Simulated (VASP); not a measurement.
Here is a VASP 6.6.1 calculation.

File INCAR:

```
SYSTEM = MgSe
PREC     = Accurate       ! precision mode
ENCUT    = 600            ! plane-wave cutoff, eV
EDIFF    = 1E-6           ! SCF threshold, eV
ISMEAR   = -1             ! smearing method
SIGMA    = 0.05           ! smearing width, eV
LREAL    = .False.        ! projectors in reciprocal space
LASPH    = .True.         ! aspherical terms in the spheres
NELM     = 120            ! most SCF steps
ALGO     = Normal         ! electronic algorithm
ISIF     = 2              ! what is computed and relaxed
LWAVE    = .False.        ! write WAVECAR
LCHARG   = .False.        ! write CHGCAR
GGA      = PS             ! functional
NBANDS   = 11             ! bands
GGA_COMPAT= .False.
```

The input KPOINTS:

```
regular mesh
0
Gamma
  8 8 8
  0 0 0
```

The input POSCAR:

```
MgSe
1.0
    0.0000000000      2.7613659551      2.7613659551
    2.7613659551      0.0000000000      2.7613659551
    2.7613659551      2.7613659551      0.0000000000
Se Mg
1 1
Direct
    0.5000000000      0.5000000000      0.5000000000
    0.0000000000      0.0000000000      0.0000000000
```

Potentials or basis: VASP PAW PBE potentials, release 64 (Se, Mg).

Command:

```console
$ cat potpaw_PBE.64/Se/POTCAR potpaw_PBE.64/Mg/POTCAR > POTCAR
$ mpirun -np 1 vasp_std > vasp.out
```

Problem. Estimate the band gap on the k mesh.

Solution. 1.70 eV (least direct gap 2.25 eV).

Problem. Estimate the pressure.

Solution. -2.5 GPa.

Caveat: the PAW data sets were made with another functional, which shifts forces and pressure a little. As with any semilocal functional, this PBEsol gap is likely too small.

Cost: the PBEsol single point behind this (2 atoms in its input) took 24 s on one MPI rank of Intel Xeon 8259CL. The host was shared with other jobs, which can slow a run.
